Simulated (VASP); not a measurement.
A run of VASP 6.6.1:

POSCAR

```
SiF
1.0
    1.3175058982      0.7606623850      3.8720912583
   -1.3175058982      0.7606623850      3.8720912583
    0.0000000000     -1.5213247700      3.8720912583
Si F
1 1
Direct
    0.5000000000      0.5000000000      0.5000000000
    0.0000000000      0.0000000000      0.0000000000
```

INCAR.step1

```
SYSTEM = SiF
PREC = Accurate ; ENCUT = 520
EDIFF = 1E-5 ; ISMEAR = -1
SIGMA = 0.05 ; LREAL = .FALSE.
LASPH = .TRUE. ; NELM = 80
ALGO = Normal ; ISIF = 2
LWAVE = .TRUE. ; GGA = PE
NBANDS = 12
```

INCAR.step2

```
SYSTEM = SiF
PREC = Accurate ; ENCUT = 520
EDIFF = 1E-6 ; ISMEAR = -1
SIGMA = 0.05 ; LREAL = .FALSE.
LASPH = .TRUE. ; NELM = 80
ALGO = Normal ; ISIF = 2
LWAVE = .FALSE. ; LCHARG = .TRUE.
GGA = PE ; LHFCALC = .TRUE.
HFSCREEN = 0.2079 ; PRECFOCK = Normal
LELF = .TRUE. ; LVHAR = .TRUE.
ISTART = 1 ; NBANDS = 12
```

The input KPOINTS:

```
regular mesh
0
G
  6 6 6
  0 0 0
```

Potentials or basis: VASP PAW PBE potentials, release 64 (Si, F).

Launch:

```bash
$ cat potpaw_PBE.64/Si/POTCAR potpaw_PBE.64/F/POTCAR > POTCAR
$ cp INCAR.step1 INCAR
$ mpirun -np 1 vasp_std > vasp.out
$ cp INCAR.step2 INCAR
$ mpirun -np 1 vasp_std > vasp.out
```

Hardware: 1 thread of Intel(R) Xeon(R) Platinum 8488C (Sapphire Rapids), with other jobs on the host.

Task: Estimate the wall time of this run.

Result: Wall time 25 min on 1 thread of Intel(R) Xeon(R) Platinum 8488C (Sapphire Rapids), on a shared host, peak memory 0.28 GiB. Counts: k points 32.
